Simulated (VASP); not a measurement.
# Zr (P6_3/mmc) in VASP: a series of runs

The runs below take Zr through single point, with PBEsol.

All numbers are computed with VASP 6.6.1; they aren't measurements. Logs are shortened: lines on timing, memory, paths and dates and some standing lists are left out, and cuts for length are marked.

## (1) The cell of the first run

The structure is hexagonal, space group P6_3/mmc (No. 194). The conventional cell has a = 3.076 Å, b = 3.076 Å, c = 5.015 Å, α = 90.00°, β = 90.00°, γ = 120.00°. Zr (site symmetry -6m2) has 12 Zr at 3.07 to 3.08 Å within 4.0 Å.

## (2) Single point, PBEsol

INCAR

```
PREC = Accurate
ENCUT = 520
EDIFF = 1E-7
ISMEAR = -1
SIGMA = 0.08
LREAL = F
LASPH = T
NELM = 60
ALGO = Normal
ISIF = 2
LWAVE = F
LCHARG = F
GGA = PS
NBANDS = 19
```

KPOINTS

```
regular mesh
0
Gamma
  18 18 10
```

POSCAR

```
Zr
1.0
    3.0760641085      0.0000000000      0.0000000000
   -1.5380320542      2.6639496616      0.0000000000
    0.0000000000      0.0000000000      5.0147102764
Zr
2
Direct
    0.3333333333      0.6666666667      0.2500000000
    0.6666666667      0.3333333333      0.7500000000
```

Potentials or basis: VASP PAW PBE potentials, release 64 (Zr_sv).

The run is started by

```
$ cat potpaw_PBE.64/Zr_sv/POTCAR > POTCAR
$ mpirun -np 1 vasp_std > vasp.out
```

OUTCAR:

```text
PREC = Accurate
   ENCUT = 520
   EDIFF = 1E-7
   ISMEAR = -1
   LREAL = F
   LASPH = T
   NELM = 60
   ISIF = 2
   GGA = PS

 ion  position               nearest neighbor table
   1  0.333  0.667  0.250-   2 3.07   2 3.07   2 3.07   2 3.07   2 3.07   2 3.07
   2  0.667  0.333  0.750-   1 3.07   1 3.07   1 3.07   1 3.07   1 3.07   1 3.07

  LATTYP: Found a hexagonal cell.
 ALAT       =     3.0760641085
 C/A-ratio  =     1.6302359442

  Lattice vectors:

 A1 = (   3.0760641085,   0.0000000000,   0.0000000000)
 A2 = (  -1.5380320542,   2.6639496616,   0.0000000000)
 A3 = (   0.0000000000,   0.0000000000,   5.0147102764)

Analysis of symmetry for initial positions (statically):
=====================================================================
 Subroutine PRICEL returns:
 Original cell was already a primitive cell.

 Routine SETGRP: Setting up the symmetry group for a
 hexagonal supercell.

 Subroutine GETGRP returns: Found 24 space group operations
 (whereof 12 operations were pure point group operations)
 out of a pool of 24 trial point group operations.

The static configuration has the point symmetry D_3d.
 The point group associated with its full space group is D_6h.

Analysis of symmetry for dynamics (positions and initial velocities):
=====================================================================
 Subroutine PRICEL returns:
 Original cell was already a primitive cell.

 Routine SETGRP: Setting up the symmetry group for a
 hexagonal supercell.

 Subroutine GETGRP returns: Found 24 space group operations
 (whereof 12 operations were pure point group operations)
 out of a pool of 24 trial point group operations.

The dynamic configuration has the point symmetry D_3d.
 The point group associated with its full space group is D_6h.

 Subroutine INISYM returns: Found 24 space group operations
 (whereof 12 operations are pure point group operations),
 and found     1 'primitive' translations

----------------------------------------------------------------------------------------

                                     Primitive cell

  volume of cell :      41.0929

  direct lattice vectors                    reciprocal lattice vectors
     3.076064108  0.000000000  0.000000000     0.325090754  0.187691234  0.000000000
    -1.538032054  2.663949662  0.000000000     0.000000000  0.375382469  0.000000000
     0.000000000  0.000000000  5.014710276     0.000000000  0.000000000  0.199413315

  length of vectors
     3.076064108  3.076064108  5.014710276     0.375382469  0.375382469  0.199413315

  position of ions in fractional coordinates (direct lattice)
     0.333333333  0.666666667  0.250000000
     0.666666667  0.333333333  0.750000000

  ion indices of the primitive-cell ions
   primitive index   ion index
                 1           1
                 2           2

----------------------------------------------------------------------------------------

 KPOINTS: regular mesh

Automatic generation of k-mesh.
 Grid dimensions read from file:
 generate k-points for:   18   18   10

 Generating k-lattice:

  Cartesian coordinates                     Fractional coordinates (reciprocal lattice)
     0.018060597  0.010427291  0.000000000     0.055555556  0.000000000  0.000000000
     0.000000000  0.020854582  0.000000000     0.000000000  0.055555556  0.000000000
     0.000000000  0.000000000  0.019941332     0.000000000  0.000000000  0.100000000

  Length of vectors
     0.020854582  0.020854582  0.019941332

  Shift w.r.t. Gamma in fractional coordinates (k-lattice)
     0.000000000  0.000000000  0.000000000

 Subroutine IBZKPT returns following result:
 ===========================================

 Found    222 irreducible k-points:

 Following reciprocal coordinates:
            Coordinates               Weight
  0.000000  0.000000  0.000000      1.000000
  0.055556  0.000000  0.000000      6.000000
  0.111111  0.000000  0.000000      6.000000
  0.166667  0.000000  0.000000      6.000000
  0.222222  0.000000  0.000000      6.000000
  0.277778  0.000000  0.000000      6.000000
[... 16 lines left out ...]
  0.333333  0.111111  0.000000     12.000000
  0.388889  0.111111  0.000000     12.000000
 [... further k-points ...]
   k-points           NKPTS =    222   k-points in BZ     NKDIM =    222   number of bands    NBANDS=     19
   number of dos      NEDOS =    301   number of ions     NIONS =      2
   total plane-waves  NPLWV =  23040
   dimension x,y,z NGX =    24 NGY =   24 NGZ =   40
   dimension x,y,z NGXF=    48 NGYF=   48 NGZF=   80
   ions per type =               2
   NGX,Y,Z   is equivalent  to a cutoff of  12.97, 12.97, 13.26 a.u.
   NGXF,Y,Z  is equivalent  to a cutoff of  25.94, 25.94, 26.52 a.u.
 SYSTEM =  unknown system
   PREC   = accura    normal or accurate (medium, high low for compatibility)
   ISTART =      0    job   : 0-new  1-cont  2-samecut
   ICHARG =      2    charge: 1-file 2-atom 10-const
   ISPIN  =      1    spin polarized calculation?
   LNONCOLLINEAR =      F non collinear calculations
   LSORBIT =      F    spin-orbit coupling
   LASPH  =      T    aspherical Exc in radial PAW
   ENCUT  =  520.0 eV  38.22 Ry    6.18 a.u.   5.72  5.72  9.32*2*pi/ulx,y,z
   NELM   =     60;   NELMIN=  2; NELMDL= -5     # of ELM steps
   EDIFF  = 0.1E-06   stopping-criterion for ELM
   LREAL  =      F    real-space projection
   EDIFFG = 0.1E-05   stopping-criterion for IOM
   NSW    =      0    number of steps for IOM
   IBRION =     -1    ionic relax: 0-MD 1-quasi-New 2-CG
   NFREE  =      0    steps in history (QN), initial steepest desc. (CG)
   ISIF   =      2    stress and relaxation
   ISYM   =      2    0-nonsym 1-usesym 2-fastsym
   POTIM  = 0.5000    time-step for ionic-motion
   TEBEG  =    0.0;   TEEND  =   0.0 temperature during run
   PSTRESS=    0.0 pullay stress
   NELECT =      24.0000    total number of electrons
   NUPDOWN=      -1.0000    fix difference up-down
   EMIN   =  10.00;   EMAX   =-10.00  energy-range for DOS
   EFERMI =   0.00;   METHOD = LEGACY
   ISMEAR =    -1;   SIGMA  =   0.08  broadening in eV -4-tet -1-fermi 0-gaus
   EFERMI_NEDOS =   21; number of points for ismear=-14 and -15
   IALGO  =     38    algorithm
   IMIX   =      4    mixing-type and parameters
     AMIX     =   0.40;   BMIX     =  1.00
     AMIX_MAG =   1.60;   BMIX_MAG =  1.00
  volume/ion in A,a.u.               =      20.55       138.65
  Fermi-wavevector in a.u.,A,eV,Ry     =   1.368431  2.585959 25.478307  1.872603
  Thomas-Fermi vector in A             =   2.494395
   LORBIT       =      0    0 simple, 1 ext, 2 COOP (PROOUT), +10 PAW based schemes
   GGA     = PS    functional components
   LHFCALC =     F    Hartree Fock is set to
   AEXX    =    0.0000 exact exchange contribution
   IVDW    =     0    specifies the selected vdW correction
   LEPSILON=     F    determine dielectric tensor
   LRPA    =     F    only Hartree local field effects (RPA)
 non-spin polarized calculation
  energy-cutoff  :      520.00
  volume of cell :       41.09
 maximum number of plane-waves:      1124
 NGX is ok and might be reduce to    24

 number of electron      24.0000000 magnetization

 Free energy of the ion-electron system (eV)
  ---------------------------------------------------
  ext. energy  EPLUGINS =         0.00000000
  ---------------------------------------------------
  free energy    TOTEN  =       -18.06741457 eV

  energy without entropy =      -18.02505686  energy(sigma->0) =      -18.04623571

 E-fermi :  10.2973     XC(G=0): -11.7865

 val. band max:       10.2917829002   @ k =   0.1667   0.1111   0.4000
 cond. band min:      10.3032117603   @ k =   0.2222   0.2222   0.5000
 fundamental gap:      0.0114288601
 Fermi energy:        10.2973355498

 k-point     1 :       0.0000    0.0000    0.0000
  band No.  band energies     occupation
      1     -38.1950      2.00000
      2     -37.9566      2.00000
      3     -16.9690      2.00000
      4     -15.6845      2.00000
      5     -15.6845      2.00000
      6     -15.5312      2.00000
[... 11 lines left out ...]
     18      12.8760      0.00000
     19      15.4199      0.00000

 k-point     2 :       0.0556    0.0000    0.0000
  band No.  band energies     occupation
      1     -38.1888      2.00000
      2     -37.9535      2.00000
      3     -16.9549      2.00000
      4     -15.7193      2.00000
      5     -15.6954      2.00000
      6     -15.5375      2.00000
[... 11 lines left out ...]
     18      12.7794      0.00000
     19      15.4919      0.00000

 k-point     3 :       0.1111    0.0000    0.0000
  band No.  band energies     occupation
      1     -38.1709      2.00000
      2     -37.9449      2.00000
      3     -16.9137      2.00000
      4     -15.8193      2.00000
      5     -15.7260      2.00000
      6     -15.6392      2.00000
[... 11 lines left out ...]
     18      12.5316      0.00000
     19      15.6670      0.00000

 k-point     4 :       0.1667    0.0000    0.0000
  band No.  band energies     occupation
      1     -38.1429      2.00000
      2     -37.9320      2.00000
      3     -16.8477      2.00000
      4     -15.9716      2.00000
      5     -15.7903      2.00000
      6     -15.7714      2.00000
[... 11 lines left out ...]
     18      12.7932      0.00000
     19      15.8714      0.00000

 k-point     5 :       0.2222    0.0000    0.0000
  band No.  band energies     occupation
      1     -38.1075      2.00000
      2     -37.9170      2.00000
      3     -16.7610      2.00000
      4     -16.1568      2.00000
      5     -15.9688      2.00000
      6     -15.8250      2.00000
[... 11 lines left out ...]
     18      13.3823      0.00000
     19      16.0542      0.00000
[... 334 lines left out ...]
      2     -37.8982      2.00000
      3     -16.6263      2.00000
      4     -16.3459      2.00000
      5     -16.2244      2.00000
      6     -15.8934      2.00000
[... 11 lines left out ...]
     18      14.6996      0.00000
     19      15.9907      0.00000

 k-point    22 :       0.2778    0.1111    0.0000
  band No.  band energies     occupation
      1     -38.0179      2.00000
      2     -37.8879      2.00000
      3     -16.5198      2.00000
      4     -16.5132      2.00000
      5     -16.3451      2.00000
      6     -15.9693      2.00000
[... 11 lines left out ...]
     18      15.5946      0.00000
     19      16.0449      0.00000

 k-point    23 :       0.3333    0.1111    0.0000
  band No.  band energies     occupation
      1     -37.9843      2.00000
      2     -37.8821      2.00000
      3     -16.6478      2.00000
      4     -16.4418      2.00000
      5     -16.4161      2.00000
      6     -16.0303      2.00000
[... 11 lines left out ...]
     18      16.0762      0.00000
     19      16.5039      0.00000

 k-point    24 :       0.3889    0.1111    0.0000
  band No.  band energies     occupation
      1     -37.9596      2.00000
      2     -37.8810      2.00000
      3     -16.7346      2.00000
      4     -16.5046      2.00000
      5     -16.3319      2.00000
      6     -16.0694      2.00000
[... 11 lines left out ...]
     18      16.0909      0.00000
     19      17.3117      0.00000

 [... further k-points ...]

------------------------ aborting loop because EDIFF is reached ----------------------------------------

  FORCE on cell =-STRESS in cart. coord.  units (eV):
  Direction    XX          YY          ZZ          XY          YZ          ZX
  --------------------------------------------------------------------------------------
  -------------------------------------------------------------------------------------
  Total        2.5846133      2.5846133      2.5819745      0.0000000     -0.0000000      0.0000000
  in kB      100.7717769    100.7717769    100.6688902      0.0000000     -0.0000000      0.0000000
  external PRESSURE =     100.7374813 kB  Pullay stress =       0.0000000 kB

 VOLUME and BASIS-vectors are now :
 -----------------------------------------------------------------------------
  energy-cutoff  :      520.00
  volume of cell :       41.09
      direct lattice vectors                 reciprocal lattice vectors
     3.076064108  0.000000000  0.000000000     0.325090754  0.187691234  0.000000000
    -1.538032054  2.663949662  0.000000000     0.000000000  0.375382469  0.000000000
     0.000000000  0.000000000  5.014710276     0.000000000  0.000000000  0.199413315

 POSITION                                       TOTAL-FORCE (eV/Angst)
 -----------------------------------------------------------------------------------
     -0.00000      1.77597      1.25368         0.000000     -0.000000      0.000000
      1.53803      0.88798      3.76103        -0.000000      0.000000      0.000000
 -----------------------------------------------------------------------------------
    total drift:                               -0.000000      0.000000     -0.000000

  FREE ENERGIE OF THE ION-ELECTRON SYSTEM (eV)
  ---------------------------------------------------
  free  energy   TOTEN  =       -18.0674145715 eV

  energy  without entropy=      -18.0250568559  energy(sigma->0) =      -18.04623571
```

Wall time 2.5 min (1 thread of Oxide Virtual Turin-like, shared host); peak memory 0.23 GiB.

What came out:

- Free energy: -18.0674 eV
- Pressure: 10.1 GPa
- Band gap on the k mesh: zero (bands 12 and 13 overlap by 1.26 eV)

Levels at points of the mesh, in eV from the Fermi level:
```
           k point  band 10  band 11  band 12  band 13  band 14  band 15
(0.00, 0.00, 0.00)    -3.36     0.85     0.93     0.93     1.56     1.69
(0.50, 0.00, 0.00)    -2.67    -2.56     0.22     0.67     0.81     1.60
(0.00, 0.00, 0.50)    -4.02    -0.05    -0.05     0.87     0.87     0.87
(0.50, 0.00, 0.50)    -3.25    -1.37    -1.37     2.21     2.21     2.58
```

Caveat: the cell stands under pressure; the PAW data sets were made with another functional, which shifts forces and pressure a little.

[end of part 1 of 2]
